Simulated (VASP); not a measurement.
# W (Im-3m) in VASP: a series of runs

The runs below take W through single point, relaxation of cell and atoms, with PBEsol, PBE.

Program: VASP 6.6.1. These are calculated values, not measurements. Logs are shortened: lines on timing, memory, paths and dates and some standing lists are left out, and cuts for length are marked.

## (1) The cell of the first run

It takes space group Im-3m (No. 229, cubic). Conventional cell: a = 3.153 Å, b = 3.153 Å, c = 3.153 Å, α = 90.00°, β = 90.00°, γ = 90.00°. W (site symmetry m-3m) has 14 W at 2.73 to 3.15 Å within 3.6 Å.

## (2) Single point, PBEsol

INCAR

```
ALGO = Normal
EDIFF = 1E-6
ENCUT = 500
GGA = PS
GGA_COMPAT = False
ISIF = 2
ISMEAR = -1
LASPH = True
LCHARG = False
LREAL = False
LWAVE = False
NBANDS = 13
NELM = 120
PREC = Accurate
SIGMA = 0.05
```

KPOINTS

```
k-points
0
Gamma
  13 13 13
```

POSCAR

```
W
1.0
    2.7309079672     -0.0000000151     -0.0000000262
   -0.9103026415      2.5747247282     -0.0000000262
   -0.9103026415     -1.2873623263      2.2297770442
W
1
Direct
    0.0000000000      0.0000000000      0.0000000000
```

Potentials or basis: VASP PAW PBE potentials, release 64 (W_sv).

The run is started by

```console
cat potpaw_PBE.64/W_sv/POTCAR > POTCAR
mpirun -np 1 vasp_std > vasp.out
```

OUTCAR:

```text
EDIFF = 1E-6
   ENCUT = 500
   GGA = PS
   ISIF = 2
   ISMEAR = -1
   LASPH = True
   LREAL = False
   NELM = 120
   PREC = Accurate

 ion  position               nearest neighbor table
   1  0.000  0.000  0.000-

  LATTYP: Found a body centered cubic cell.
 ALAT       =     3.1533809000

  Lattice vectors:

 A1 = (   2.7309079672,  -0.0000000151,  -0.0000000262)
 A2 = (  -0.9103026415,   2.5747247282,  -0.0000000262)
 A3 = (  -0.9103026415,  -1.2873623263,   2.2297770442)

Analysis of symmetry for initial positions (statically):
=====================================================================
 Subroutine PRICEL returns:
 Original cell was already a primitive cell.

 Routine SETGRP: Setting up the symmetry group for a
 body centered cubic supercell.

 Subroutine GETGRP returns: Found 48 space group operations
 (whereof 48 operations were pure point group operations)
 out of a pool of 48 trial point group operations.

The static configuration has the point symmetry O_h .

Analysis of symmetry for dynamics (positions and initial velocities):
=====================================================================
 Subroutine PRICEL returns:
 Original cell was already a primitive cell.

 Routine SETGRP: Setting up the symmetry group for a
 body centered cubic supercell.

 Subroutine GETGRP returns: Found 48 space group operations
 (whereof 48 operations were pure point group operations)
 out of a pool of 48 trial point group operations.

The dynamic configuration has the point symmetry O_h .

 Subroutine INISYM returns: Found 48 space group operations
 (whereof 48 operations are pure point group operations),
 and found     1 'primitive' translations

----------------------------------------------------------------------------------------

                                     Primitive cell

  volume of cell :      15.6783

  direct lattice vectors                    reciprocal lattice vectors
     2.730907967 -0.000000015 -0.000000026     0.366178582  0.129463679  0.224237663
    -0.910302641  2.574724728 -0.000000026     0.000000004  0.388391038  0.224237663
    -0.910302641 -1.287362326  2.229777044     0.000000004  0.000000006  0.448475337

  length of vectors
     2.730907967  2.730907967  2.730907967     0.448475337  0.448475337  0.448475337

  position of ions in fractional coordinates (direct lattice)
     0.000000000  0.000000000  0.000000000

  ion indices of the primitive-cell ions
   primitive index   ion index
                 1           1

----------------------------------------------------------------------------------------

 KPOINTS: k-points

Automatic generation of k-mesh.
 Grid dimensions read from file:
 generate k-points for:   13   13   13

 Generating k-lattice:

  Cartesian coordinates                     Fractional coordinates (reciprocal lattice)
     0.028167583  0.009958745  0.017249051     0.076923077 -0.000000000  0.000000000
     0.000000000  0.029876234  0.017249051    -0.000000000  0.076923077  0.000000000
     0.000000000  0.000000000  0.034498103    -0.000000000  0.000000000  0.076923077

  Length of vectors
     0.034498103  0.034498103  0.034498103

  Shift w.r.t. Gamma in fractional coordinates (k-lattice)
     0.000000000  0.000000000  0.000000000

 Subroutine IBZKPT returns following result:
 ===========================================

 Found     84 irreducible k-points:

 Following reciprocal coordinates:
            Coordinates               Weight
  0.000000  0.000000  0.000000      1.000000
  0.076923  0.000000  0.000000     12.000000
  0.153846 -0.000000  0.000000     12.000000
  0.230769  0.000000  0.000000     12.000000
  0.307692 -0.000000  0.000000     12.000000
  0.384615  0.000000  0.000000     12.000000
[... 16 lines left out ...]
  0.153846  0.076923  0.076923     24.000000
  0.230769  0.076923  0.076923     24.000000
 [... further k-points ...]
   k-points           NKPTS =     84   k-points in BZ     NKDIM =     84   number of bands    NBANDS=     13
   number of dos      NEDOS =    301   number of ions     NIONS =      1
   total plane-waves  NPLWV =   8000
   dimension x,y,z NGX =    20 NGY =   20 NGZ =   20
   dimension x,y,z NGXF=    40 NGYF=   40 NGZF=   40
   ions per type =               1
   NGX,Y,Z   is equivalent  to a cutoff of  12.18, 12.18, 12.18 a.u.
   NGXF,Y,Z  is equivalent  to a cutoff of  24.35, 24.35, 24.35 a.u.
 SYSTEM =  unknown system
   PREC   = accura    normal or accurate (medium, high low for compatibility)
   ISTART =      0    job   : 0-new  1-cont  2-samecut
   ICHARG =      2    charge: 1-file 2-atom 10-const
   ISPIN  =      1    spin polarized calculation?
   LNONCOLLINEAR =      F non collinear calculations
   LSORBIT =      F    spin-orbit coupling
   LASPH  =      T    aspherical Exc in radial PAW
   ENCUT  =  500.0 eV  36.75 Ry    6.06 a.u.   4.98  4.98  4.98*2*pi/ulx,y,z
   NELM   =    120;   NELMIN=  2; NELMDL= -5     # of ELM steps
   EDIFF  = 0.1E-05   stopping-criterion for ELM
   LREAL  =      F    real-space projection
   EDIFFG = 0.1E-04   stopping-criterion for IOM
   NSW    =      0    number of steps for IOM
   IBRION =     -1    ionic relax: 0-MD 1-quasi-New 2-CG
   NFREE  =      0    steps in history (QN), initial steepest desc. (CG)
   ISIF   =      2    stress and relaxation
   ISYM   =      2    0-nonsym 1-usesym 2-fastsym
   POTIM  = 0.5000    time-step for ionic-motion
   TEBEG  =    0.0;   TEEND  =   0.0 temperature during run
   PSTRESS=    0.0 pullay stress
   NELECT =      14.0000    total number of electrons
   NUPDOWN=      -1.0000    fix difference up-down
   EMIN   =  10.00;   EMAX   =-10.00  energy-range for DOS
   EFERMI =   0.00;   METHOD = LEGACY
   ISMEAR =    -1;   SIGMA  =   0.05  broadening in eV -4-tet -1-fermi 0-gaus
   EFERMI_NEDOS =   21; number of points for ismear=-14 and -15
   IALGO  =     38    algorithm
   IMIX   =      4    mixing-type and parameters
     AMIX     =   0.40;   BMIX     =  1.00
     AMIX_MAG =   1.60;   BMIX_MAG =  1.00
  volume/ion in A,a.u.               =      15.68       105.80
  Fermi-wavevector in a.u.,A,eV,Ry     =   1.576465  2.979087 33.813781  2.485243
  Thomas-Fermi vector in A             =   2.677294
   LORBIT       =      0    0 simple, 1 ext, 2 COOP (PROOUT), +10 PAW based schemes
   GGA     = PS    functional components
   LHFCALC =     F    Hartree Fock is set to
   AEXX    =    0.0000 exact exchange contribution
   IVDW    =     0    specifies the selected vdW correction
   LEPSILON=     F    determine dielectric tensor
   LRPA    =     F    only Hartree local field effects (RPA)
 non-spin polarized calculation
  energy-cutoff  :      500.00
  volume of cell :       15.68
 maximum number of plane-waves:       414
   NGX =  9   NGY =  9   NGZ =  9

 number of electron      14.0000005 magnetization

 Free energy of the ion-electron system (eV)
  ---------------------------------------------------
  ext. energy  EPLUGINS =         0.00000000
  ---------------------------------------------------
  free energy    TOTEN  =       -13.82003897 eV

  energy without entropy =      -13.81839832  energy(sigma->0) =      -13.81921864

 E-fermi :  11.4806     XC(G=0): -13.8230

 val. band max:       11.3163498979   @ k =  -0.3077   0.3077   0.2308
 cond. band min:      11.4859886063   @ k =  -0.4615   0.4615   0.2308
 fundamental gap:      0.1696387084
 Fermi energy:        11.4805626933

 k-point     1 :       0.0000    0.0000    0.0000
  band No.  band energies     occupation
      1     -62.6942      2.00000
      2     -26.2355      2.00000
      3     -26.2355      2.00000
      4     -26.2355      2.00000
      5       1.7199      2.00000
      6      10.1830      2.00000
      7      10.1830      2.00000
      8      10.1830      2.00000
      9      13.6974      0.00000
     10      13.6974      0.00000
     11      26.0006      0.00000
     12      26.0006      0.00000
     13      26.0006      0.00000

 k-point     2 :       0.0769    0.0000    0.0000
  band No.  band energies     occupation
      1     -62.6862      2.00000
      2     -26.3188      2.00000
      3     -26.2614      2.00000
      4     -26.2360      2.00000
      5       2.0095      2.00000
      6      10.0074      2.00000
      7      10.1391      2.00000
      8      10.4639      2.00000
      9      13.4279      0.00000
     10      13.6999      0.00000
     11      26.2446      0.00000
     12      26.4925      0.00000
     13      26.7049      0.00000

 k-point     3 :       0.1538   -0.0000    0.0000
  band No.  band energies     occupation
      1     -62.6639      2.00000
      2     -26.5450      2.00000
      3     -26.3325      2.00000
      4     -26.2372      2.00000
      5       2.8122      2.00000
      6       9.5558      2.00000
      7       9.9259      2.00000
      8      11.2888      1.95768
      9      13.0242      0.00000
     10      13.7327      0.00000
     11      26.7198      0.00000
     12      27.8873      0.00000
     13      28.2045      0.00000
[... 305 lines left out ...]
 k-point    23 :       0.1538    0.0769    0.0769
  band No.  band energies     occupation
      1     -62.6224      2.00000
      2     -26.9547      2.00000
      3     -26.3997      2.00000
      4     -26.3021      2.00000
      5       4.3848      2.00000
      6       8.7913      2.00000
      7       8.9681      2.00000
      8      13.2829      0.00000
      9      13.7000      0.00000
     10      13.7841      0.00000
     11      27.2559      0.00000
     12      28.3299      0.00000
     13      28.7481      0.00000

 k-point    24 :       0.2308    0.0769    0.0769
  band No.  band energies     occupation
      1     -62.5920      2.00000
      2     -27.1983      2.00000
      3     -26.5318      2.00000
      4     -26.3100      2.00000
      5       5.3524      2.00000
      6       8.3108      2.00000
      7       9.0058      2.00000
      8      13.4725      0.00000
      9      14.1195      0.00000
     10      15.5022      0.00000
     11      25.8737      0.00000
     12      26.2974      0.00000
     13      30.1419      0.00000

 [... further k-points ...]
[... 5 lines left out ...]
  --------------------------------------------------------------------------------------
  -------------------------------------------------------------------------------------
  Total        0.0624659      0.0624659      0.0624659     -0.0000000     -0.0000000     -0.0000000
  in kB        6.3834363      6.3834363      6.3834363     -0.0000000     -0.0000000     -0.0000000
  external PRESSURE =       6.3834363 kB  Pullay stress =       0.0000000 kB

 VOLUME and BASIS-vectors are now :
 -----------------------------------------------------------------------------
  energy-cutoff  :      500.00
  volume of cell :       15.68
      direct lattice vectors                 reciprocal lattice vectors
     2.730907967 -0.000000015 -0.000000026     0.366178582  0.129463679  0.224237663
    -0.910302641  2.574724728 -0.000000026     0.000000004  0.388391038  0.224237663
    -0.910302641 -1.287362326  2.229777044     0.000000004  0.000000006  0.448475337

 POSITION                                       TOTAL-FORCE (eV/Angst)
 -----------------------------------------------------------------------------------
      0.00000      0.00000      0.00000         0.000000     -0.000000      0.000000
 -----------------------------------------------------------------------------------
    total drift:                                0.000000      0.000000      0.000000

  FREE ENERGIE OF THE ION-ELECTRON SYSTEM (eV)
  ---------------------------------------------------
  free  energy   TOTEN  =       -13.8200389730 eV

  energy  without entropy=      -13.8183983153  energy(sigma->0) =      -13.81921864
```

Run time: 12 s. Hardware: 1 thread of Intel Xeon 8481C, shared host; peak memory 0.13 GiB.

What came out:

* Free energy: -13.8200 eV
* Pressure: 0.6 GPa
* Band gap on the k mesh: zero (bands 7 and 8 overlap by 5.84 eV)

Levels at points of the mesh, in eV from the Fermi level:
```csv
k point,band 5,band 6,band 7,band 8,band 9,band 10
"(0.00, 0.00, 0.00)",-9.76,-1.30,-1.30,-1.30,2.22,2.22
```

Caveat: the PAW data sets were made with another functional, which shifts forces and pressure a little; spin-orbit coupling is left out, which moves the levels of the heavy elements.

## (3) Relaxation of cell and atoms, PBE

This run uses another cell than the first one, of 15.85 Å³/atom.

INCAR

```
SYSTEM = W
ALGO = Normal ; EDIFF = 1E-7
EDIFFG = -0.01 ; ENCUT = 500
GGA = PE ; GGA_COMPAT = .False.
IBRION = 2 ; ISIF = 3
ISMEAR = -1 ; LASPH = .True.
LCHARG = .False. ; LREAL = .False.
LWAVE = .False. ; NELM = 120
NELMIN = 4 ; NSW = 80
PREC = Accurate ; SIGMA = 0.05
```

KPOINTS

```
k-points
0
Gamma
  13 13 13
  0 0 0
```

POSCAR

```
W
1.0
    2.7407020215     -0.0000000152     -0.0000000263
   -0.9135673262      2.5839586512     -0.0000000263
   -0.9135673262     -1.2919792876      2.2377738561
W
1
Direct
    0.0000000000      0.0000000000      0.0000000000
```

Potentials or basis: VASP PAW PBE potentials, release 64 (W_sv).

The run is started by

```console
cat potpaw_PBE.64/W_sv/POTCAR > POTCAR
mpirun -np 1 vasp_std > vasp.out
```

Wall time 37 s (1 thread of Intel Xeon (Emerald Rapids), shared host); peak memory 0.14 GiB.

It converged, with:

* Free energy: -12.9687 eV
* Relaxed volume: 16.15 Å³/atom
* Relaxed cell: a = 2.758 Å, b = 2.758 Å, c = 2.758 Å, α = 109.47°, β = 109.47°, γ = 109.47°
* Space group after relaxing (to 0.1 Å): Im-3m (No. 229)
* Energy gained by relaxing: 5.4 meV/atom
* Ionic steps: 4
* Pressure after relaxing: 0.0 GPa
* Band gap on the k mesh: zero (bands 7 and 8 overlap by 5.60 eV)

The path:
```csv
step,energy change (eV),largest force (eV/Å),pressure (GPa),volume (Å³)
1,0.0000,0.0000,5.94,15.85
2,0.0571,0.0000,-17.34,17.23
3,-0.0054,0.0000,-0.16,16.15
4,-0.0054,0.0000,0.00,16.15
```

Final structure:
```cif
data_structure
_symmetry_space_group_name_H-M 'P 1'
_symmetry_Int_Tables_number 1
_cell_length_a 2.7578
_cell_length_b 2.7578
_cell_length_c 2.7578
_cell_angle_alpha 109.471
_cell_angle_beta 109.471
_cell_angle_gamma 109.471
_cell_volume 16.15
loop_
_atom_site_label
_atom_site_type_symbol
_atom_site_fract_x
_atom_site_fract_y
_atom_site_fract_z
_atom_site_occupancy
W1 W 0.00000 0.00000 0.00000 1
```

Levels at points of the mesh, in eV from the Fermi level:
```
           k point  band 4  band 5  band 6  band 7  band 8  band 9  band 10  band 11
(0.00, 0.00, 0.00)  -37.83   -9.57   -1.24   -1.24   -1.24    2.18     2.18    14.44
```

Caveat: spin-orbit coupling is left out, which moves the levels of the heavy elements. PBE usually gives volumes a little too large and moduli too small.

(Part 1 of 2 ends here.)

The gap in the log of VASP goes by the Fermi energy; the results here count the filled bands.